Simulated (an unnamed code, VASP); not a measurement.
**BAuCl in VASP and in the unnamed code**

```
Au Cl B
1.0
     3.46051    0.00005    0.00217
    -1.73021    2.99680    0.00016
     0.00212    0.00141    5.98525
Au Cl B
1 1 1
Direct
  0.55613 0.11203 0.47734
  0.22209 0.44497 0.90947
  0.22247 0.44519 0.61471
```

Alike in both runs: functional PBE; k mesh 5 × 5 × 5; no spin polarisation.

The unnamed code relaxed the structure, and its values are those at the end. VASP's run is a single point on that final structure, the one shown.

|  | VASP | unnamed code |
| --- | --- | --- |
| version | VASP 6.6.1 | unnamed code |
| potentials or method | VASP PAW PBE potentials, release 64 (Au, Cl, B), cutoff 520 eV | PAW plane waves |
| occupations | fermi-dirac, width 0.1 eV | fermi-dirac |
| valence electrons in the cell | 21 | 29 |

VASP gave:

```
gap on the k mesh at the Fermi level (eV) : none
pressure (GPa)                            : -0.2
rms of the force components (eV/Å)        : 0.035
```

Problem. What did the unnamed code give for the same quantities?

Solution. gap on the k mesh at the Fermi level (eV): none; pressure (GPa): 0.0; rms of the force components (eV/Å): 0.001.

A gap of «none» marks a metal or a gap that the smearing closes. VASP's potentials hold 21 valence electrons a cell and the unnamed code's 29, so a difference there can come from the potentials and not from the codes. The unnamed code's warnings: relaxation start displaced.

The k mesh is coarse, so the values compare programs but aren't converged. Neither program's run includes spin-orbit coupling.

Time and hardware:

|  | VASP | unnamed code |
| --- | --- | --- |
| wall time | not given | 275 s |
| run on | 1 core | 1 thread |
| processor | Intel Xeon Platinum 8259CL (Skylake/Cascade Lake) | Arm Neoverse V1 |
| launch command | `mpirun -np 1 vasp_std > vasp.out` | `dft run input.yaml --threads 1 --pin off --max-ram 2560MiB --backend cpu --events-out ev --progress --plain --runs-dir out` |

Each time is that of a single run on a host shared with other jobs, which can slow it. The unnamed code's time covers its whole relaxation, of 33 steps. The unnamed code was a development build. These times show the scale of the cost.
